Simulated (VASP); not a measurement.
Runs of VASP 6.6.1 on BN. It takes space group F-43m (No. 216, cubic). The conventional cell has a = 3.610 Å, b = 3.610 Å, c = 3.610 Å, α = 90.00°, β = 90.00°, γ = 90.00°. Within 2.1 Å of B (site symmetry -43m) lie 4 N at 1.56 Å. Within 2.1 Å of N (site symmetry -43m) lie 4 B at 1.56 Å. 

```tsv
task	level	potentials or basis	k mesh	cutoff (eV)	GW scheme	GW iterations	cutoff of the response function	frequency points	empty bands	gap on the mesh (eV)	pressure (GPa)
single point	r2SCAN	VASP PAW PBE potentials, release 64 (B, N)	6 × 6 × 6	660	-	-	-	-	-	4.98	1.2
single point	PBE	VASP PAW PBE potentials, release 64 (B, N)	12 × 12 × 12	600	-	-	-	-	-	4.46	(a)
single point	PBEsol	VASP PAW PBE potentials, release 64 (B, N)	6 × 6 × 6	600	-	-	-	-	-	4.28	-0.9
single point	PBE	VASP PAW PBE potentials, release 64 (B, N)	6 × 6 × 6	600	-	-	-	-	-	4.46	(b)
```

Alike in all rows: no spin polarisation; cell as given; smearing gaussian 0.01 eV.

Problem. Fill in the values left out.

Solution. (a) 4.7; (b) 4.8.

Caveats: some runs use coarse meshes; the PAW data sets were made with another functional, which shifts forces and pressure a little (some runs).

A k mesh can miss the band edges.

Wall times with 2 atoms in the input: PBEsol single point, 5.5 s; PBE single point (2 runs), 5.3 to 17 s each; r2SCAN single point, 30 s. They ran on one MPI rank of Intel Xeon 8259CL. Launch command: `mpirun -np 1 vasp_std > vasp.out`. Each time covers all that its run computed. The hosts were shared with other jobs, which can slow a run.
